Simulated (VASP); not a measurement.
# BaTiO3 (C2/m) in VASP: a series of runs, part 2 of 2

VASP 6.6.1. Earlier steps stand in the parts before.

### Step 4. Single point, PBE (equal xy, yz and zx shear strains of +3 %)

Contents of INCAR:

```
PREC = Accurate
ENCUT = 520
EDIFF = 1E-7
ISMEAR = -1
SIGMA = 0.03
LREAL = F
LASPH = T
NELM = 80
ALGO = Normal
ISIF = 2
LWAVE = F
LCHARG = F
GGA = PE
NBANDS = 28
```

Contents of KPOINTS:

```
regular mesh
0
Gamma
  7 7 7
```

Contents of POSCAR:

```
BaTiO3
1.0
    3.9998000000      0.0599970000      0.0599970000
    0.0599970000      3.9998000000      0.0599970000
    0.0602700000      0.0602700000      4.0180000000
Ba Ti O
1 1 3
Direct
    0.0000000000      0.0000000000      0.0000000000
    0.5000000000      0.5000000000      0.5000000000
    0.5000000000      0.5000000000      0.0000000000
    0.5000000000      0.0000000000      0.5000000000
    0.0000000000      0.5000000000      0.5000000000
```

Potentials or basis: VASP PAW PBE potentials, release 64 (Ba_sv, Ti_sv, O).

Started as:

```console
> cat potpaw_PBE.64/Ba_sv/POTCAR potpaw_PBE.64/Ti_sv/POTCAR potpaw_PBE.64/O/POTCAR > POTCAR
> mpirun -np 1 vasp_std > vasp.out
```

OUTCAR:

```text
PREC = Accurate
   ENCUT = 520
   EDIFF = 1E-7
   ISMEAR = -1
   LREAL = F
   LASPH = T
   NELM = 80
   ISIF = 2
   GGA = PE

 ion  position               nearest neighbor table
   1  0.000  0.000  0.000-   3 2.79   3 2.79   4 2.79   5 2.79   5 2.79   4 2.79   3 2.87   3 2.87
                             4 2.88   5 2.88   4 2.88   5 2.88   2 3.43   2 3.43   2 3.43   2 3.43
   2  0.500  0.500  0.500-   4 2.00   5 2.00   4 2.00   5 2.00   3 2.01   3 2.01   1 3.43   1 3.43
                             1 3.43   1 3.43   1 3.43   1 3.43   1 3.57   1 3.57
   3  0.500  0.500  0.000-   2 2.01   2 2.01   1 2.79   1 2.79   1 2.87   1 2.87
   4  0.500  0.000  0.500-   2 2.00   2 2.00   1 2.79   1 2.79   1 2.88   1 2.88
   5  0.000  0.500  0.500-   2 2.00   2 2.00   1 2.79   1 2.79   1 2.88   1 2.88

  LATTYP: Found a base centered monoclinic cell.
 ALAT       =     5.7426737608
 B/A-ratio  =     0.9702314754
 C/A-ratio  =     0.6998314924
 COS(beta)  =    -0.0420942467

  Lattice vectors:

 A1 = (  -3.9998000000,  -0.0599970000,  -0.0599970000)
 A2 = (  -0.0599970000,  -3.9998000000,  -0.0599970000)
 A3 = (   0.0602700000,   0.0602700000,   4.0180000000)

Analysis of symmetry for initial positions (statically):
=====================================================================
 Subroutine PRICEL returns:
 Original cell was already a primitive cell.

 Routine SETGRP: Setting up the symmetry group for a
 base centered monoclinic supercell.

 Subroutine GETGRP returns: Found  4 space group operations
 (whereof  4 operations were pure point group operations)
 out of a pool of  4 trial point group operations.

The static configuration has the point symmetry C_2h.

Analysis of symmetry for dynamics (positions and initial velocities):
=====================================================================
 Subroutine PRICEL returns:
 Original cell was already a primitive cell.

 Routine SETGRP: Setting up the symmetry group for a
 base centered monoclinic supercell.

 Subroutine GETGRP returns: Found  4 space group operations
 (whereof  4 operations were pure point group operations)
[... 124 lines left out ...]
   EFERMI_NEDOS =   21; number of points for ismear=-14 and -15
   IALGO  =     38    algorithm
   IMIX   =      4    mixing-type and parameters
     AMIX     =   0.40;   BMIX     =  1.00
     AMIX_MAG =   1.60;   BMIX_MAG =  1.00
  volume/ion in A,a.u.               =      12.85        86.70
  Fermi-wavevector in a.u.,A,eV,Ry     =   1.397964  2.641770 26.589926  1.954304
  Thomas-Fermi vector in A             =   2.521169
   LORBIT       =      0    0 simple, 1 ext, 2 COOP (PROOUT), +10 PAW based schemes
   GGA     = PE    functional components
   LHFCALC =     F    Hartree Fock is set to
   AEXX    =    0.0000 exact exchange contribution
   IVDW    =     0    specifies the selected vdW correction
   LEPSILON=     F    determine dielectric tensor
   LRPA    =     F    only Hartree local field effects (RPA)
 non-spin polarized calculation
  energy-cutoff  :      520.00
  volume of cell :       64.24
 maximum number of plane-waves:      1753
 NGX is ok and might be reduce to    30

 number of electron      39.9999965 magnetization

 Free energy of the ion-electron system (eV)
  ---------------------------------------------------
  ext. energy  EPLUGINS =         0.00000000
  ---------------------------------------------------
  free energy    TOTEN  =       -39.90242245 eV

  energy without entropy =      -39.90242245  energy(sigma->0) =      -39.90242245

 E-fermi :   4.5052     XC(G=0): -11.2496

 val. band max:        3.7964151839   @ k =  -0.4286  -0.4286   0.4286
 cond. band min:       5.4922135960   @ k =   0.0000   0.0000   0.0000
 fundamental gap:      1.6957984121
 Fermi energy:         4.5052326688

 k-point     1 :       0.0000    0.0000    0.0000
  band No.  band energies     occupation
      1     -52.8305      2.00000
      2     -29.0534      2.00000
      3     -29.0526      2.00000
      4     -29.0152      2.00000
      5     -20.9980      2.00000
      6     -13.0682      2.00000
[... 733 lines left out ...]
     27       9.8966      0.00000
     28      12.0865      0.00000

 [... further k-points ...]
[... 5 lines left out ...]
  --------------------------------------------------------------------------------------
  -------------------------------------------------------------------------------------
  Total        1.6084166      1.6084166      1.2585734     -1.4934727     -1.4877519     -1.4877519
  in kB       40.1155694     40.1155694     31.3901184    -37.2487507    -37.1060668    -37.1060683
  external PRESSURE =      37.2070858 kB  Pullay stress =       0.0000000 kB

 VOLUME and BASIS-vectors are now :
 -----------------------------------------------------------------------------
  energy-cutoff  :      520.00
  volume of cell :       64.24
      direct lattice vectors                 reciprocal lattice vectors
     3.999800000  0.059997000  0.059997000     0.250123393 -0.003696405 -0.003696405
     0.059997000  3.999800000  0.059997000    -0.003696405  0.250123393 -0.003696405
     0.060270000  0.060270000  4.018000000    -0.003679662 -0.003679662  0.248990430

 POSITION                                       TOTAL-FORCE (eV/Angst)
 -----------------------------------------------------------------------------------
      0.00000      0.00000      0.00000         0.000000     -0.000000      0.000000
      2.06003      2.06003      2.06900        -0.000000      0.000000      0.000000
      2.02990      2.02990      0.06000         0.000000      0.000000      0.000000
      2.03003      0.06013      2.03900         0.000000     -0.000000      0.000000
      0.06013      2.03003      2.03900         0.000000     -0.000000      0.000000
 -----------------------------------------------------------------------------------
    total drift:                                0.000000      0.000000     -0.000000

  FREE ENERGIE OF THE ION-ELECTRON SYSTEM (eV)
  ---------------------------------------------------
  free  energy   TOTEN  =       -39.9024224475 eV

  energy  without entropy=      -39.9024224475  energy(sigma->0) =      -39.90242245
```

stdout:

```text
POSCAR found type information on POSCAR BaTiO
 POSCAR found :  3 types and       5 ions
 scaLAPACK will be used
 LDA part: xc-table for (Slater+PW92), standard interpolation
 POSCAR, INCAR and KPOINTS ok, starting setup
 FFT: planning ... GRIDC
 FFT: planning ... GRID_SOFT
 FFT: planning ... GRID
 WAVECAR not read
 entering main loop
```

It took 4.4 min on 1 thread of Oxide Virtual Turin-like, shared host; peak memory 0.27 GiB.

Results:

```
Free energy            : -39.9024 eV
Pressure               : 3.7 GPa
Band gap on the k mesh : 1.70 eV (least direct gap 1.72 eV)
```

Levels at points of the mesh, in eV from the valence-band top:
| k point | band 17 | band 18 | band 19 | band 20 | band 21 | band 22 | band 23 | band 24 |
| --- | --- | --- | --- | --- | --- | --- | --- | --- |
| (0.00, 0.00, 0.00) | -0.96 | -0.30 | -0.02 | -0.02 | 1.70 | 1.70 | 1.85 | 3.89 |

Caveat: the cell differs from its parent crystal (equal xy, yz and zx shear strains of +3 %); the cell stands under pressure; spin-orbit coupling is left out, which moves the levels of the heavy elements. A k mesh can miss the band edges.

### Step 5. Overview

| cell | gap on the mesh (eV) | pressure (GPa) |
| --- | --- | --- |
| a = 4.000, b = 4.000, c = 4.018 Å, angles 91.1°, 5 atoms | 1.70 | 3.6 |
| a = 4.000, b = 4.000, c = 4.018 Å, angles 89.4°, 5 atoms | 1.77 | 3.5 |
| a = 4.001, b = 4.001, c = 4.019 Å, angles 88.3°, 5 atoms | 1.70 | 3.7 |

Alike in all rows: task single point; level PBE; potentials or basis VASP PAW PBE potentials, release 64 (Ba_sv, Ti_sv, O); no spin polarisation; k mesh 7 × 7 × 7; cutoff (eV) 520; smearing fermi-dirac 0.03 eV.

Caveats: the cell stands under pressure; spin-orbit coupling is left out, which moves the levels of the heavy elements.

Absolute energies hang on the potentials; compare differences alone.
